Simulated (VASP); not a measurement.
# CoPtO2 (R-3m) in VASP: settings compared

CoPtO2 is run at these levels: PBEsol, LDA; tasks: single point.

Program: VASP 6.6.1. These are calculated values, not measurements. Logs are shortened: lines on timing, memory, paths and dates and some standing lists are left out, and cuts for length are marked.

### Step 1. The cell of the first run

Symmetry: R-3m, No. 166, trigonal system. Conventional cell: a = 2.786 Å, b = 2.786 Å, c = 17.577 Å, α = 90.00°, β = 90.00°, γ = 120.00°. Within 2.6 Å of Pt (site symmetry -3m) lie 2 O at 1.97 Å. Within 2.5 Å of Co (site symmetry -3m) lie 6 O at 1.87 Å. Within 2.5 Å of O (site symmetry 3m) lie 3 Co at 1.87 Å and 1 Pt at 1.97 Å and 3 O at 2.50 Å.

### Step 2. Single point, PBEsol, collinear spin, ferromagnetic start (9.85 Å³/atom)

File INCAR:

```
ALGO     = Normal         # electronic algorithm
EDIFF    = 1E-6           # SCF threshold, eV
ENCUT    = 520            # plane-wave cutoff, eV
GGA      = PS             # functional
ISIF     = 2              # what is computed and relaxed
ISMEAR   = -1             # smearing method
ISPIN    = 2              # spin polarisation
LASPH    = True           # aspherical terms in the spheres
LCHARG   = False          # write CHGCAR
LMAXMIX  = 4              # l up to which the mixer works
LORBIT   = 11             # projections on sites
LREAL    = False          # projectors in reciprocal space
LWAVE    = False          # write WAVECAR
MAGMOM   = 0 2 0 0        # initial moments
NBANDS   = 28             # bands
NELM     = 150            # most SCF steps
PREC     = Accurate       # precision mode
SIGMA    = 0.05           # smearing width, eV
```

File KPOINTS:

```
k-points
0
Gamma
  11 11 11
```

File POSCAR:

```
CoPtO2
1.0
    1.3931828489      0.8043544928      5.8591172543
   -1.3931828489      0.8043544928      5.8591172543
    0.0000000000     -1.6087089856      5.8591172543
Pt Co O
1 1 2
Direct
    0.0000000000      0.0000000000      0.0000000000
    0.5000000000      0.5000000000      0.5000000000
    0.1122440300      0.1122440300      0.1122440300
    0.8877559700      0.8877559700      0.8877559700
```

Potentials or basis: VASP PAW PBE potentials, release 64 (Pt, Co, O).

Run with:

```
$ cat potpaw_PBE.64/Pt/POTCAR potpaw_PBE.64/Co/POTCAR potpaw_PBE.64/O/POTCAR > POTCAR
$ mpirun -np 1 vasp_std > vasp.out
```

OUTCAR:

```text
EDIFF = 1E-6
   ENCUT = 520
   GGA = PS
   ISIF = 2
   ISMEAR = -1
   ISPIN = 2
   LASPH = True
   LORBIT = 11
   LREAL = False
   NELM = 150
   PREC = Accurate

 ion  position               nearest neighbor table
   1  0.000  0.000  0.000-   3 1.97   4 1.97
   2  0.500  0.500  0.500-   3 1.87   4 1.87   3 1.87   3 1.87   4 1.87   4 1.87
   3  0.112  0.112  0.112-   2 1.87   2 1.87   2 1.87   1 1.97
   4  0.888  0.888  0.888-   2 1.87   2 1.87   2 1.87   1 1.97

  LATTYP: Found a trigonal (rhomboedric) cell.
 ALAT       =     6.0759525673
 COS(alpha) =     0.8948480128

  Lattice vectors:

 A1 = (   1.3931828489,   0.8043544928,   5.8591172543)
 A2 = (  -1.3931828489,   0.8043544928,   5.8591172543)
 A3 = (   0.0000000000,  -1.6087089856,   5.8591172543)

Analysis of symmetry for initial positions (statically):
=====================================================================
 Subroutine PRICEL returns:
 Original cell was already a primitive cell.

 Routine SETGRP: Setting up the symmetry group for a
 trigonal (rhombohedral) supercell.

 Subroutine GETGRP returns: Found 12 space group operations
 (whereof 12 operations were pure point group operations)
 out of a pool of 12 trial point group operations.

The static configuration has the point symmetry D_3d.

Analysis of symmetry for dynamics (positions and initial velocities):
=====================================================================
 Subroutine PRICEL returns:
 Original cell was already a primitive cell.

 Routine SETGRP: Setting up the symmetry group for a
 trigonal (rhombohedral) supercell.

 Subroutine GETGRP returns: Found 12 space group operations
 (whereof 12 operations were pure point group operations)
 out of a pool of 12 trial point group operations.

The dynamic configuration has the point symmetry D_3d.

Analysis of structural, dynamic, and magnetic symmetry:
=====================================================================
 Subroutine PRICEL returns:
 Original cell was already a primitive cell.

 Routine SETGRP: Setting up the symmetry group for a
 trigonal (rhombohedral) supercell.

 Subroutine GETGRP returns: Found 12 space group operations
 (whereof 12 operations were pure point group operations)
 out of a pool of 12 trial point group operations.

The overall configuration has the point symmetry D_3d.

 Subroutine INISYM returns: Found 12 space group operations
 (whereof 12 operations are pure point group operations),
 and found     1 'primitive' translations

----------------------------------------------------------------------------------------

                                     Primitive cell

  volume of cell :      39.3948

  direct lattice vectors                    reciprocal lattice vectors
     1.393182849  0.804354493  5.859117254     0.358890436  0.207205490  0.056891391
    -1.393182849  0.804354493  5.859117254    -0.358890436  0.207205490  0.056891391
     0.000000000 -1.608708986  5.859117254     0.000000000 -0.414410980  0.056891391

  length of vectors
     6.075952567  6.075952567  6.075952567     0.418297849  0.418297849  0.418297849

  position of ions in fractional coordinates (direct lattice)
     0.000000000  0.000000000  0.000000000
     0.500000000  0.500000000  0.500000000
     0.112244030  0.112244030  0.112244030
     0.887755970  0.887755970  0.887755970

  ion indices of the primitive-cell ions
   primitive index   ion index
                 1           1
                 2           2
                 3           3
                 4           4

----------------------------------------------------------------------------------------

 KPOINTS: k-points

Automatic generation of k-mesh.
 Grid dimensions read from file:
 generate k-points for:   11   11   11

 Generating k-lattice:

  Cartesian coordinates                     Fractional coordinates (reciprocal lattice)
     0.032626403  0.018836863  0.005171945     0.090909091 -0.000000000 -0.000000000
    -0.032626403  0.018836863  0.005171945    -0.000000000  0.090909091 -0.000000000
     0.000000000 -0.037673725  0.005171945    -0.000000000 -0.000000000  0.090909091

  Length of vectors
     0.038027077  0.038027077  0.038027077

  Shift w.r.t. Gamma in fractional coordinates (k-lattice)
     0.000000000  0.000000000  0.000000000

 Subroutine IBZKPT returns following result:
 ===========================================

 Found    146 irreducible k-points:

 Following reciprocal coordinates:
            Coordinates               Weight
  0.000000  0.000000  0.000000      1.000000
  0.090909 -0.000000  0.000000      6.000000
  0.181818 -0.000000  0.000000      6.000000
  0.272727  0.000000  0.000000      6.000000
  0.363636  0.000000  0.000000      6.000000
  0.454545  0.000000 -0.000000      6.000000
[... 16 lines left out ...]
 -0.272727  0.181818 -0.000000     12.000000
 -0.181818  0.181818  0.000000      6.000000
 [... further k-points ...]
   k-points           NKPTS =    146   k-points in BZ     NKDIM =    146   number of bands    NBANDS=     28
   number of dos      NEDOS =    301   number of ions     NIONS =      4
   total plane-waves  NPLWV = 110592
   dimension x,y,z NGX =    48 NGY =   48 NGZ =   48
   dimension x,y,z NGXF=    96 NGYF=   96 NGZF=   96
   ions per type =               1   1   2
   NGX,Y,Z   is equivalent  to a cutoff of  13.13, 13.13, 13.13 a.u.
   NGXF,Y,Z  is equivalent  to a cutoff of  26.27, 26.27, 26.27 a.u.
 SYSTEM =  unknown system
   PREC   = accura    normal or accurate (medium, high low for compatibility)
   ISTART =      0    job   : 0-new  1-cont  2-samecut
   ICHARG =      2    charge: 1-file 2-atom 10-const
   ISPIN  =      2    spin polarized calculation?
   LNONCOLLINEAR =      F non collinear calculations
   LSORBIT =      F    spin-orbit coupling
   LASPH  =      T    aspherical Exc in radial PAW
   ENCUT  =  520.0 eV  38.22 Ry    6.18 a.u.  11.30 11.30 11.30*2*pi/ulx,y,z
   NELM   =    150;   NELMIN=  2; NELMDL= -5     # of ELM steps
   EDIFF  = 0.1E-05   stopping-criterion for ELM
   LREAL  =      F    real-space projection
   EDIFFG = 0.1E-04   stopping-criterion for IOM
   NSW    =      0    number of steps for IOM
   IBRION =     -1    ionic relax: 0-MD 1-quasi-New 2-CG
   NFREE  =      0    steps in history (QN), initial steepest desc. (CG)
   ISIF   =      2    stress and relaxation
   ISYM   =      2    0-nonsym 1-usesym 2-fastsym
   POTIM  = 0.5000    time-step for ionic-motion
   TEBEG  =    0.0;   TEEND  =   0.0 temperature during run
   PSTRESS=    0.0 pullay stress
   NELECT =      31.0000    total number of electrons
   NUPDOWN=      -1.0000    fix difference up-down
   EMIN   =  10.00;   EMAX   =-10.00  energy-range for DOS
   EFERMI =   0.00;   METHOD = LEGACY
   ISMEAR =    -1;   SIGMA  =   0.05  broadening in eV -4-tet -1-fermi 0-gaus
   EFERMI_NEDOS =   21; number of points for ismear=-14 and -15
   IALGO  =     38    algorithm
   IMIX   =      4    mixing-type and parameters
     AMIX     =   0.40;   BMIX     =  1.00
     AMIX_MAG =   1.60;   BMIX_MAG =  1.00
  volume/ion in A,a.u.               =       9.85        66.46
  Fermi-wavevector in a.u.,A,eV,Ry     =   1.511410  2.856151 31.080620  2.284361
  Thomas-Fermi vector in A             =   2.621471
   LORBIT       =     11    0 simple, 1 ext, 2 COOP (PROOUT), +10 PAW based schemes
   GGA     = PS    functional components
   LHFCALC =     F    Hartree Fock is set to
   AEXX    =    0.0000 exact exchange contribution
   IVDW    =     0    specifies the selected vdW correction
   LEPSILON=     F    determine dielectric tensor
   LRPA    =     F    only Hartree local field effects (RPA)
 spin polarized calculation
  energy-cutoff  :      520.00
  volume of cell :       39.39
 maximum number of plane-waves:      1075
 NGX is ok and might be reduce to    48

 number of electron      31.0000005 magnetization       0.0017241

 number of electron      31.0000005 magnetization      -0.0008069

 Free energy of the ion-electron system (eV)
  ---------------------------------------------------
  ext. energy  EPLUGINS =         0.00000000
  ---------------------------------------------------
  free energy    TOTEN  =       -28.74499517 eV

  energy without entropy =      -28.74106414  energy(sigma->0) =      -28.74302965

 E-fermi :   9.3540     XC(G=0): -13.1733

 val. band max:        9.2738886229   @ k =  -0.3636  -0.3636   0.0909
 cond. band min:       9.4480970203   @ k =   0.4545   0.4545  -0.0000
 fundamental gap:      0.1742083973
 Fermi energy:         9.3540454740

 spin component 1

 k-point     1 :       0.0000    0.0000    0.0000
  band No.  band energies     occupation
      1     -12.7497      1.00000
      2     -10.6568      1.00000
      3      -0.9335      1.00000
      4       1.7976      1.00000
      5       2.3499      1.00000
      6       2.3499      1.00000
[... 19 lines left out ...]
     26      27.8529      0.00000
     27      31.0153      0.00000
[... 667 lines left out ...]
      5       2.1884      1.00000
      6       2.7385      1.00000
[... 19 lines left out ...]
     26      27.2921      0.00000
     27      27.5904      0.00000

 [... further k-points ...]

 spin component 2

 k-point     1 :       0.0000    0.0000    0.0000
  band No.  band energies     occupation
      1     -12.7498      1.00000
      2     -10.6569      1.00000
      3      -0.9336      1.00000
      4       1.7976      1.00000
      5       2.3495      1.00000
      6       2.3495      1.00000
[... 19 lines left out ...]
     26      27.8530      0.00000
     27      31.0153      0.00000
[... 667 lines left out ...]
      5       2.1882      1.00000
      6       2.7383      1.00000
[... 19 lines left out ...]
     26      27.2920      0.00000
     27      27.5904      0.00000

 [... further k-points ...]

 [bands above 27 left out]

------------------------ aborting loop because EDIFF is reached ----------------------------------------

  FORCE on cell =-STRESS in cart. coord.  units (eV):
  Direction    XX          YY          ZZ          XY          YZ          ZX
  --------------------------------------------------------------------------------------
  -------------------------------------------------------------------------------------
  Total        1.5623764      1.5623764      2.0072323      0.0000000      0.0000000      0.0000000
  in kB       63.5414609     63.5414609     81.6336426      0.0000000      0.0000000      0.0000000
  external PRESSURE =      69.5721881 kB  Pullay stress =       0.0000000 kB

 VOLUME and BASIS-vectors are now :
 -----------------------------------------------------------------------------
  energy-cutoff  :      520.00
  volume of cell :       39.39
      direct lattice vectors                 reciprocal lattice vectors
     1.393182849  0.804354493  5.859117254     0.358890436  0.207205490  0.056891391
    -1.393182849  0.804354493  5.859117254    -0.358890436  0.207205490  0.056891391
     0.000000000 -1.608708986  5.859117254     0.000000000 -0.414410980  0.056891391

 POSITION                                       TOTAL-FORCE (eV/Angst)
 -----------------------------------------------------------------------------------
      0.00000      0.00000      0.00000        -0.000000      0.000000     -0.000000
      0.00000      0.00000      8.78868         0.000000      0.000000      0.000000
      0.00000      0.00000      1.97295        -0.000000      0.000000     -0.079329
      0.00000      0.00000     15.60440        -0.000000     -0.000000      0.079329
 -----------------------------------------------------------------------------------
    total drift:                               -0.000000      0.000000     -0.000000

  FREE ENERGIE OF THE ION-ELECTRON SYSTEM (eV)
  ---------------------------------------------------
  free  energy   TOTEN  =       -28.7449951737 eV

  energy  without entropy=      -28.7410641360  energy(sigma->0) =      -28.74302965

 total charge

# of ion       s       p       d       tot
------------------------------------------
    1        0.669   0.626   8.037   9.332
    2        0.458   0.730   7.426   8.615
    3        1.551   3.464   0.000   5.015
    4        1.551   3.464   0.000   5.015
--------------------------------------------------
tot          4.229   8.284  15.464  27.977

 magnetization (x)

# of ion       s       p       d       tot
------------------------------------------
    1        0.000   0.000   0.000   0.000
    2       -0.000  -0.000  -0.000  -0.000
    3       -0.000   0.000   0.000   0.000
    4       -0.000   0.000   0.000   0.000
--------------------------------------------------
tot         -0.000   0.000  -0.000  -0.000
```

Run time: 12 min. Hardware: 1 thread of Intel Xeon 6975P-C (Granite Rapids), shared host; peak memory 0.59 GiB.

Results:

```yaml
Free_energy: -28.7450 eV
Pressure: 7.0 GPa
Largest_force: 0.079 eV/Å
Net_moment: 0.00 μB per cell
Valence_electrons_inside_the_program's_atomic_spheres: Pt 9.33; Co 8.62; O 5.01
```

Forces on the atoms (eV/Å):
```
Pt   0.000  0.000  0.000
Co   0.000  0.000  0.000
O    0.000  0.000 -0.079
O    0.000  0.000  0.079
```

Stress tensor (GPa, compression positive):
```
6.35 0.00 0.00
0.00 6.35 0.00
0.00 0.00 8.16
```

Caveat: the cell stands under pressure; the moments typed at the start vanished in this run; the PAW data sets were made with another functional, which shifts forces and pressure a little; spin-orbit coupling is left out, which moves the levels of the heavy elements; semilocal functionals often make such compounds metallic where correlation or magnetic order opens a gap, which also shifts bond lengths.

### Step 3. Single point, PBEsol, collinear spin, ferromagnetic start

This run uses another cell than the first one, of 10.26 Å³/atom.

File INCAR:

```
SYSTEM = CoPtO2
PREC = Accurate ; ENCUT = 700
EDIFF = 1E-6 ; ISMEAR = -1
SIGMA = 0.05 ; LREAL = .FALSE.
LASPH = .TRUE. ; NELM = 200
ALGO = Normal ; ISIF = 2
LWAVE = .FALSE. ; LCHARG = .TRUE.
ISPIN = 2 ; MAGMOM = 0 4 0 0
LORBIT = 11 ; NUPDOWN = 4.0
LMAXMIX = 4 ; GGA = PS
LELF = .TRUE. ; LVHAR = .TRUE.
NBANDS = 36 ; GGA_COMPAT = .FALSE.
```

File KPOINTS:

```
Automatic mesh
0
G
  9 9 9
  0 0 0
```

File POSCAR:

```
CoPtO2
1.0
    1.4122699173      0.8153744169      5.9393891094
   -1.4122699173      0.8153744169      5.9393891094
    0.0000000000     -1.6307488338      5.9393891094
Pt Co O
1 1 2
Direct
    0.0000000000      0.0000000000      0.0000000000
    0.5000000000      0.5000000000      0.5000000000
    0.1122440300      0.1122440300      0.1122440300
    0.8877559700      0.8877559700      0.8877559700
```

Potentials or basis: VASP PAW PBE potentials, release 64 (Pt_sv_GW, Co_sv, O).

Run with:

```
$ cat potpaw_PBE.64/Pt_sv_GW/POTCAR potpaw_PBE.64/Co_sv/POTCAR potpaw_PBE.64/O/POTCAR > POTCAR
$ mpirun -np 1 vasp_std > vasp.out
```

It took 45 min on 1 thread of Intel Xeon Platinum 8488C (Sapphire Rapids), shared host; peak memory 0.74 GiB.

Results (log left out):

- Free energy: -27.1238 eV
- Pressure: 18.0 GPa
- Largest force: 2.807 eV/Å
- Net moment: 4.00 μB per cell
- Site moments: Pt +0.53; Co +2.70; O +0.33 μB
- Valence electrons inside the program's atomic spheres: Pt 17.96; Co 14.94; O 5.04

Forces in eV/Å, atoms in the order of the input:
```
Pt   0.000  0.000  0.000
Co   0.000  0.000  0.000
O    0.000  0.000 -2.807
O    0.000  0.000  2.807
```

Stress tensor (GPa, compression positive):
```
16.73  0.00  0.00
 0.00 16.73  0.00
 0.00  0.00 20.51
```

Caveat: the cell stands under pressure; the PAW data sets were made with another functional, which shifts forces and pressure a little; spin-orbit coupling is left out, which moves the levels of the heavy elements; the total moment is fixed, so each spin has its own Fermi level and the state may be an excited one; a cell with one magnetic atom can't hold antiferromagnetic order, which such compounds often take.

### Step 4. Single point, LDA, collinear spin, ferromagnetic start

This run uses another cell than the first one, of 10.46 Å³/atom.

File INCAR:

```
SYSTEM = CoPtO2
PREC     = Accurate       ! precision mode
ENCUT    = 520            ! plane-wave cutoff, eV
EDIFF    = 1E-6           ! SCF threshold, eV
ISMEAR   = -1             ! smearing method
SIGMA    = 0.05           ! smearing width, eV
LREAL    = .False.        ! projectors in reciprocal space
LASPH    = .True.         ! aspherical terms in the spheres
NELM     = 150            ! most SCF steps
ALGO     = Fast           ! electronic algorithm
ISIF     = 2              ! what is computed and relaxed
LWAVE    = .False.        ! write WAVECAR
LCHARG   = .False.        ! write CHGCAR
ISPIN    = 2              ! spin polarisation
MAGMOM   = 0 2 0 0        ! initial moments
LORBIT   = 11             ! projections on sites
LMAXMIX  = 4              ! l up to which the mixer works
GGA      = CA             ! functional
NBANDS   = 28             ! bands
```

File KPOINTS:

```
regular mesh
0
Gamma
  11 11 11
  0 0 0
```

File POSCAR:

```
CoPtO2
1.0
    1.4216229708      0.8207744048      5.9787239584
   -1.4216229708      0.8207744048      5.9787239584
    0.0000000000     -1.6415488097      5.9787239584
Pt Co O
1 1 2
Direct
    0.0000000000      0.0000000000      0.0000000000
    0.5000000000      0.5000000000      0.5000000000
    0.1122440300      0.1122440300      0.1122440300
    0.8877559700      0.8877559700      0.8877559700
```

Potentials or basis: VASP PAW LDA potentials, release 64 (Pt, Co, O).

Run with:

```
$ cat potpaw_LDA.64/Pt/POTCAR potpaw_LDA.64/Co/POTCAR potpaw_LDA.64/O/POTCAR > POTCAR
$ mpirun -np 1 vasp_std > vasp.out
```

It took 38 min on 1 thread of Oxide Virtual Turin-like, shared host; peak memory 0.44 GiB.

The run converged. Its results:

```
Free energy                                           : -30.7921 eV
Pressure                                              : -16.0 GPa
Largest force                                         : 0.126 eV/Å
Net moment                                            : 0.00 μB per cell
Valence electrons inside the program's atomic spheres : Pt 9.18; Co 8.44; O 4.96
```

Forces in eV/Å, atoms in the order of the input:
```
Pt   0.000  0.000  0.000
Co   0.000  0.000  0.000
O    0.000  0.000  0.126
O    0.000  0.000 -0.126
```

Stress tensor (GPa, compression positive):
```
-14.40   0.00   0.00
  0.00 -14.40   0.00
  0.00   0.00 -19.14
```

Levels at points of the mesh, in eV from the Fermi level:
Spin up:
```csv
k point,band 14,band 15,band 16,band 17,band 18,band 19
"(0.00, 0.00, 0.00)",-1.57,-1.57,-1.39,1.77,1.77,2.65
```
Spin down:
```tsv
k point	band 14	band 15	band 16	band 17	band 18	band 19
(0.00, 0.00, 0.00)	-1.57	-1.57	-1.39	1.77	1.77	2.65
```

Caveat: the cell stands under tension; the moments typed at the start vanished in this run; spin-orbit coupling is left out, which moves the levels of the heavy elements; semilocal functionals often make such compounds metallic where correlation or magnetic order opens a gap, which also shifts bond lengths.

[end of part 1 of 2]
